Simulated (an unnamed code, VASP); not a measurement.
# Two plane-wave programs on Ca

```xyz
1
Lattice="0.0000 2.6715 2.6715 2.6715 0.0000 2.6715 2.6715 2.6715 0.0000" Properties=species:S:1:pos:R:3 pbc="T T T"
Ca    0.0000    0.0000    0.0000
```

Alike in both runs: task single point; functional LDA; k mesh 10 × 10 × 10; no spin polarisation.

|  | VASP | unnamed code |
| --- | --- | --- |
| version | VASP 6.6.1 | unnamed code |
| potentials or method | VASP PAW LDA potentials, release 64 (Ca_sv), cutoff 520 eV | plane waves (420 eV) with PAW, scalar-relativistic |
| occupations | methfessel-paxton of order 1, width 0.3 eV | cold, width 0.3 eV |
| valence electrons in the cell | 10 | 10 |

|  | VASP | unnamed code | unnamed code less VASP |
| --- | --- | --- | --- |
| pressure (GPa) | 0.0 | -0.1 | -0.01 |

LDA's correlation is that of Perdew and Zunger in VASP and of Perdew and Wang (1992) in the unnamed code.

Run times:

- unnamed code: 0.29 s of wall time on 2 threads of an Intel Xeon 6975P-C (Granite Rapids), started by `dft run input.yaml --threads 2 --pin off --max-ram 5120MiB --backend cpu --events-out ev --progress --plain --runs-dir out`.

Each time is that of a single run on a host shared with other jobs, which can slow it. A time includes anything else that the run computed. The unnamed code was a development build.
